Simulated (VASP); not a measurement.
# SiO2 (P3_121) in VASP: G0W0 quasiparticle levels with PBE

Aim: the G0W0 quasiparticle levels of SiO2 with PBE.

Everything below comes from runs of VASP 6.6.1. Logs are shortened: lines on timing, memory, paths and dates and some standing lists are left out, and cuts for length are marked.

**1. The cell of the first run**

It takes space group P3_121 (No. 152, trigonal). Conventional cell: a = 4.915 Å, b = 4.915 Å, c = 5.431 Å, α = 90.00°, β = 90.00°, γ = 120.00°. Si (site symmetry 2) has 4 O at 1.61 to 1.62 Å within 2.1 Å. O (site symmetry 1) has 2 Si at 1.61 to 1.62 Å within 2.1 Å.

**2. G0W0 quasiparticle levels, PBE**

File POSCAR:

```
SiO2
1.0
    4.9149661767      0.0000000000      0.0000000000
   -2.4574830884      4.2564855678      0.0000000000
    0.0000000000      0.0000000000      5.4313011400
Si O
3 6
Direct
    0.4689114100      0.0000000000      0.3333333333
    0.0000000000      0.4689114100      0.6666666667
    0.5310885900      0.5310885900      0.0000000000
    0.8558288200      0.5866057100      0.8817756867
    0.7307768900      0.1441711800      0.5484423533
    0.4133942900      0.2692231100      0.2151090200
    0.1441711800      0.7307768900      0.4515576467
    0.5866057100      0.8558288200      0.1182243133
    0.2692231100      0.4133942900      0.7848909800
```

File INCAR.step1:

```
SYSTEM = SiO2
PREC = Accurate
ENCUT = 500
EDIFF = 1E-8
ISMEAR = 0
SIGMA = 0.01
LREAL = .False.
LASPH = .True.
NELM = 60
ALGO = Normal
LWAVE = .True.
LCHARG = .False.
GGA = PE
```

File INCAR.step2:

```
SYSTEM = SiO2
PREC = Accurate
ENCUT = 500
EDIFF = 1E-8
ISMEAR = 0
SIGMA = 0.01
LREAL = .False.
LASPH = .True.
NELM = 1
ALGO = Exact
LWAVE = .True.
LCHARG = .False.
GGA = PE
NBANDS = 244
LOPTICS = .True.
ISTART = 1
```

File INCAR.step3:

```
SYSTEM = SiO2
PREC = Accurate
ENCUT = 500
EDIFF = 1E-8
ISMEAR = 0
SIGMA = 0.01
LREAL = .False.
LASPH = .True.
ALGO = EVGW0
LWAVE = .False.
LCHARG = .False.
GGA = PE
NELMGW = 1
NBANDS = 244
ENCUTGW = 90.0
NOMEGA = 96
PRECFOCK = Fast
ISTART = 1
NBANDSGW = 32
OMEGAMAX = 20
```

File KPOINTS:

```
Automatic mesh
0
Gamma
  6 6 2
  0 0 0
```

Potentials or basis: VASP PAW PBE potentials, release 64 (Si_GW, O_GW).

On the command line:

```sh
cat potpaw_PBE.64/Si_GW/POTCAR potpaw_PBE.64/O_GW/POTCAR > POTCAR
cp INCAR.step1 INCAR
mpirun -np 1 vasp_std > vasp.out
cp INCAR.step2 INCAR
mpirun -np 1 vasp_std > vasp.out
cp INCAR.step3 INCAR
mpirun -np 1 vasp_std > vasp.out
```

OUTCAR:

```text
SYSTEM = SiO2
   PREC = Accurate
   ENCUT = 500
   EDIFF = 1E-8
   ISMEAR = 0
   LREAL = .False.
   LASPH = .True.
   GGA = PE
   NELMGW = 1
   ENCUTGW = 90.0
   PRECFOCK = Fast
   ISTART = 1

 ion  position               nearest neighbor table
   1  0.469  0.000  0.333-   6 1.61   7 1.61   5 1.62   8 1.62   3 3.06   3 3.06   2 3.06   2 3.06

   2  0.000  0.469  0.667-   9 1.61   5 1.61   4 1.62   7 1.62   3 3.06   3 3.06   1 3.06   1 3.06

   3  0.531  0.531  0.000-   4 1.61   8 1.61   9 1.62   6 1.62   2 3.06   2 3.06   1 3.06   1 3.06

   4  0.856  0.587  0.882-   3 1.61   2 1.62
   5  0.731  0.144  0.548-   2 1.61   1 1.62
   6  0.413  0.269  0.215-   1 1.61   3 1.62
   7  0.144  0.731  0.452-   1 1.61   2 1.62
   8  0.587  0.856  0.118-   3 1.61   1 1.62
   9  0.269  0.413  0.785-   2 1.61   3 1.62

  LATTYP: Found a hexagonal cell.
 ALAT       =     4.9149661767
 C/A-ratio  =     1.1050536148

  Lattice vectors:

 A1 = (   4.9149661767,   0.0000000000,   0.0000000000)
 A2 = (  -2.4574830884,   4.2564855678,   0.0000000000)
 A3 = (   0.0000000000,   0.0000000000,   5.4313011400)

Analysis of symmetry for initial positions (statically):
=====================================================================
 Subroutine PRICEL returns:
 Original cell was already a primitive cell.

 Routine SETGRP: Setting up the symmetry group for a
 hexagonal supercell.

 Subroutine GETGRP returns: Found  6 space group operations
 (whereof  2 operations were pure point group operations)
 out of a pool of 24 trial point group operations.

The static configuration has the point symmetry C_2 .
 The point group associated with its full space group is D_3 .

Analysis of symmetry for dynamics (positions and initial velocities):
=====================================================================
 Subroutine PRICEL returns:
 Original cell was already a primitive cell.

 Routine SETGRP: Setting up the symmetry group for a
 hexagonal supercell.

 Subroutine GETGRP returns: Found  6 space group operations
 (whereof  2 operations were pure point group operations)
 out of a pool of 24 trial point group operations.

The dynamic configuration has the point symmetry C_2 .
 The point group associated with its full space group is D_3 .

 Subroutine INISYM returns: Found  6 space group operations
 (whereof  2 operations are pure point group operations),
 and found     1 'primitive' translations

----------------------------------------------------------------------------------------

                                     Primitive cell

  volume of cell :     113.6254

  direct lattice vectors                    reciprocal lattice vectors
     4.914966177  0.000000000  0.000000000     0.203460200  0.117467801  0.000000000
    -2.457483088  4.256485568  0.000000000     0.000000000  0.234935602  0.000000000
     0.000000000  0.000000000  5.431301140     0.000000000  0.000000000  0.184117944

  length of vectors
     4.914966177  4.914966177  5.431301140     0.234935602  0.234935602  0.184117944

  position of ions in fractional coordinates (direct lattice)
     0.468911410  0.000000000  0.333333333
     0.000000000  0.468911410  0.666666667
     0.531088590  0.531088590  0.000000000
     0.855828820  0.586605710  0.881775687
     0.730776890  0.144171180  0.548442353
     0.413394290  0.269223110  0.215109020
     0.144171180  0.730776890  0.451557647
     0.586605710  0.855828820  0.118224313
     0.269223110  0.413394290  0.784890980

  ion indices of the primitive-cell ions
   primitive index   ion index
                 1           1
                 2           2
                 3           3
                 4           4
                 5           5
                 6           6
                 7           7
                 8           8
                 9           9

----------------------------------------------------------------------------------------

 KPOINTS: Automatic mesh

Automatic generation of k-mesh.
 Grid dimensions read from file:
 generate k-points for:    6    6    2

 Generating k-lattice:

  Cartesian coordinates                     Fractional coordinates (reciprocal lattice)
     0.033910033  0.019577967  0.000000000     0.166666667 -0.000000000  0.000000000
     0.000000000  0.039155934  0.000000000     0.000000000  0.166666667  0.000000000
     0.000000000  0.000000000  0.092058972     0.000000000  0.000000000  0.500000000

  Length of vectors
     0.039155934  0.039155934  0.092058972

  Shift w.r.t. Gamma in fractional coordinates (k-lattice)
     0.000000000  0.000000000  0.000000000

 Subroutine IBZKPT returns following result:
 ===========================================

 Found     14 irreducible k-points:

 Following reciprocal coordinates:
            Coordinates               Weight
  0.000000  0.000000  0.000000      1.000000
  0.166667 -0.000000  0.000000      6.000000
  0.333333 -0.000000  0.000000      6.000000
  0.500000 -0.000000  0.000000      3.000000
  0.166667  0.166667  0.000000      6.000000
  0.333333  0.166667  0.000000     12.000000
  0.333333  0.333333  0.000000      2.000000
  0.000000  0.000000  0.500000      1.000000
  0.166667 -0.000000  0.500000      6.000000
  0.333333 -0.000000  0.500000      6.000000
  0.500000 -0.000000  0.500000      3.000000
  0.166667  0.166667  0.500000      6.000000
  0.333333  0.166667  0.500000     12.000000
  0.333333  0.333333  0.500000      2.000000
   k-points           NKPTS =     14   k-points in BZ     NKDIM =     72   number of bands    NBANDS=    244
   number of dos      NEDOS =    301   number of ions     NIONS =      9
   total plane-waves  NPLWV =  51840
   dimension x,y,z NGX =    36 NGY =   36 NGZ =   40
   dimension x,y,z NGXF=    72 NGYF=   72 NGZF=   80
   ions per type =               3   6
   NGX,Y,Z   is equivalent  to a cutoff of  12.18, 12.18, 12.24 a.u.
   NGXF,Y,Z  is equivalent  to a cutoff of  24.35, 24.35, 24.49 a.u.
 SYSTEM =  SiO2
   PREC   = accura    normal or accurate (medium, high low for compatibility)
   ISTART =      1    job   : 0-new  1-cont  2-samecut
   ICHARG =      0    charge: 1-file 2-atom 10-const
   ISPIN  =      1    spin polarized calculation?
   LNONCOLLINEAR =      F non collinear calculations
   LSORBIT =      F    spin-orbit coupling
   LASPH  =      T    aspherical Exc in radial PAW
   ENCUT  =  500.0 eV  36.75 Ry    6.06 a.u.   8.96  8.96  9.90*2*pi/ulx,y,z
   NELM   =     60;   NELMIN=  2; NELMDL=  0     # of ELM steps
   EDIFF  = 0.1E-07   stopping-criterion for ELM
   LREAL  =      F    real-space projection
   EDIFFG = 0.1E-06   stopping-criterion for IOM
   NSW    =      0    number of steps for IOM
   IBRION =     -1    ionic relax: 0-MD 1-quasi-New 2-CG
   NFREE  =      0    steps in history (QN), initial steepest desc. (CG)
   ISIF   =      0    stress and relaxation
   ISYM   =      3    0-nonsym 1-usesym 2-fastsym
   POTIM  = 0.5000    time-step for ionic-motion
   TEBEG  =    0.0;   TEEND  =   0.0 temperature during run
   PSTRESS=    0.0 pullay stress
   NELECT =      48.0000    total number of electrons
   NUPDOWN=      -1.0000    fix difference up-down
   EMIN   =  10.00;   EMAX   =-10.00  energy-range for DOS
   EFERMI =   0.00;   METHOD = LEGACY
   ISMEAR =     0;   SIGMA  =   0.01  broadening in eV -4-tet -1-fermi 0-gaus
   EFERMI_NEDOS =   21; number of points for ismear=-14 and -15
   IALGO  =     38    algorithm
   IMIX   =      4    mixing-type and parameters
     AMIX     =   0.40;   BMIX     =  1.00
     AMIX_MAG =   1.60;   BMIX_MAG =  1.00
  volume/ion in A,a.u.               =      12.63        85.20
  Fermi-wavevector in a.u.,A,eV,Ry     =   1.228372  2.321287 20.529814  1.508899
  Thomas-Fermi vector in A             =   2.363300
   LORBIT       =      0    0 simple, 1 ext, 2 COOP (PROOUT), +10 PAW based schemes
   GGA     = PE    functional components
   LHFCALC =     T    Hartree Fock is set to
   PRECFOCK=fast      Normal, Fast or Accurate (Low or Medium for compatibility)
   ENCUT4O =  -1.0   cutoff for four orbital integrals eV
   NKREDX  =     1    reduce k-point grid by
   NKREDY  =     1    reduce k-point grid by
   NKREDZ  =     1    reduce k-point grid by
   AEXX    =    1.0000 exact exchange contribution
   HFSCREEN=    0.0000 screening length (either q_TF or 0.3 A-1)
   HFSCREENC=   0.0000 screening length for correlation (either q_TF or 0.3 A-1)
   ENCUTFOCK=  -1.0 apply spherical cutoff to Coloumb kernel
   IVDW    =     0    specifies the selected vdW correction
   LEPSILON=     F    determine dielectric tensor
   LRPA    =     F    only Hartree local field effects (RPA)
   LRPAFORCE           =     F    calculate RPA forces
   ENCUTGW             =  90.0    cutoff for response function in eV
   ENCUTGWSOFT         =  72.0    soft cutoff for Coulomb kernel in GW response function in eV
   ENCUTLF             =  -1.0    cutoff for local field effects
   NELMGW              =     1    number of iterations in solving QP/BSE equation
   NELMHF              =     1    number of iterations in the inner HF iteration
   NKREDLFX            =     1    NKREDLFY  =   1   NKREDLFZ  =   1
 non-spin polarized calculation
 Gauss-broadening in eV      SIGMA  =   0.01
  energy-cutoff  :      500.00
  volume of cell :      113.63
 maximum number of plane-waves:      2907
 NGX is ok and might be reduce to    36
  NGX = 20; NGY = 20; NGZ = 24
   NGX = 17   NGY = 17   NGZ = 19
 maximum number of plane-waves:       236
 NGX is ok and might be reduce to    18

 QP shifts <psi_nk| G(iteration)W_0 |psi_nk>: iteration 1
 for sc-GW calculations column KS-energies equals QP-energies in previous step
 and V_xc(KS)=  KS-energies - (<T + V_ion + V_H > + <T+V_H+V_ion>^1  + <V_x>^1)

 k-point   1 :       0.0000    0.0000    0.0000
  band No.  KS-energies  QP-energies   sigma(KS)   V_xc(KS)     V^pw_x(r,r')   Z            occupation Imag(sigma)

      1     -18.5386     -21.3582     -22.1760     -18.4029     -30.4548       0.7473       2.0000       1.0807
      2     -17.0298     -19.8037     -23.0760     -19.4757     -31.2529       0.7704       2.0000       0.9625
      3     -17.0298     -19.8037     -23.0760     -19.4757     -31.2529       0.7704       2.0000       0.9625
      4     -16.3807     -19.0913     -23.5687     -20.0309     -31.7153       0.7662       2.0000       0.9014
      5     -16.3505     -19.0409     -23.5879     -20.0570     -31.7731       0.7620       2.0000       0.8925
      6     -16.3505     -19.0409     -23.5879     -20.0570     -31.7731       0.7620       2.0000       0.8925
[... 24 lines left out ...]
     31      12.4979      14.5746     -10.9726     -13.4618      -7.2738       0.8343       0.0000      -0.0489
     32      13.0604      14.9410      -9.5522     -11.7794      -5.7749       0.8444       0.0000      -0.0479

 k-point   2 :       0.1667   -0.0000    0.0000
  band No.  KS-energies  QP-energies   sigma(KS)   V_xc(KS)     V^pw_x(r,r')   Z            occupation Imag(sigma)

      1     -18.4574     -21.2697     -22.2186     -18.4536     -30.4876       0.7469       2.0000       1.0725
      2     -17.1183     -19.9006     -23.0142     -19.4027     -31.1905       0.7704       2.0000       0.9687
      3     -17.0169     -19.7861     -23.0843     -19.4863     -31.2632       0.7697       2.0000       0.9598
      4     -16.4097     -19.1106     -23.5314     -19.9919     -31.6927       0.7631       2.0000       0.9035
      5     -16.3683     -19.0586     -23.5677     -20.0349     -31.7520       0.7615       2.0000       0.8952
      6     -16.3538     -19.0541     -23.5925     -20.0610     -31.7670       0.7646       2.0000       0.8949
[... 24 lines left out ...]
     31      12.1503      14.1056     -10.5516     -12.8839      -6.8915       0.8383       0.0000      -0.0471
     32      12.9191      14.8878     -10.0091     -12.3444      -6.2351       0.8430       0.0000      -0.0479
[... 394 lines left out ...]
     31      11.4520      13.0800      -9.2764     -11.1924      -5.7280       0.8497       0.0000      -0.0432
     32      12.0878      13.8171      -9.0290     -11.0695      -5.2600       0.8475       0.0000      -0.0459

 k-point  14 :       0.3333    0.3333    0.5000
  band No.  KS-energies  QP-energies   sigma(KS)   V_xc(KS)     V^pw_x(r,r')   Z            occupation Imag(sigma)

      1     -17.9558     -20.7653     -22.5595     -18.8524     -30.7821       0.7579       2.0000       1.0240
      2     -17.3291     -20.1308     -22.8428     -19.2023     -31.0197       0.7696       2.0000       0.9883
      3     -17.3291     -20.1308     -22.8428     -19.2023     -31.0197       0.7696       2.0000       0.9883
      4     -16.4731     -19.2003     -23.4532     -19.9027     -31.6128       0.7681       2.0000       0.9178
      5     -16.4112     -19.0946     -23.5172     -19.9799     -31.7050       0.7586       2.0000       0.8983
      6     -16.4112     -19.0946     -23.5172     -19.9799     -31.7050       0.7586       2.0000       0.8983
[... 24 lines left out ...]
     31      11.8137      13.5398      -9.1987     -11.2347      -5.4913       0.8478       0.0000      -0.0451
     32      11.8137      13.5398      -9.1987     -11.2347      -5.4913       0.8478       0.0000      -0.0451
```

Wall time 28 min (1 thread of Intel Xeon 6975P-C (Granite Rapids), shared host); peak memory 2.7 GiB.

Results:

| Quantity | Value |
| --- | --- |
| Quasiparticle gap | 8.67 eV |
| Least direct quasiparticle gap | 9.05 eV |
| Band gap of the starting levels on the mesh | 5.95 eV |
| Least direct gap of the starting levels on the mesh | 6.26 eV |

Caveat: the k points lie up to 0.58 Å⁻¹ apart; bands, screening cutoff and mesh are small and nothing is extrapolated, so the quasiparticle values aren't converged.
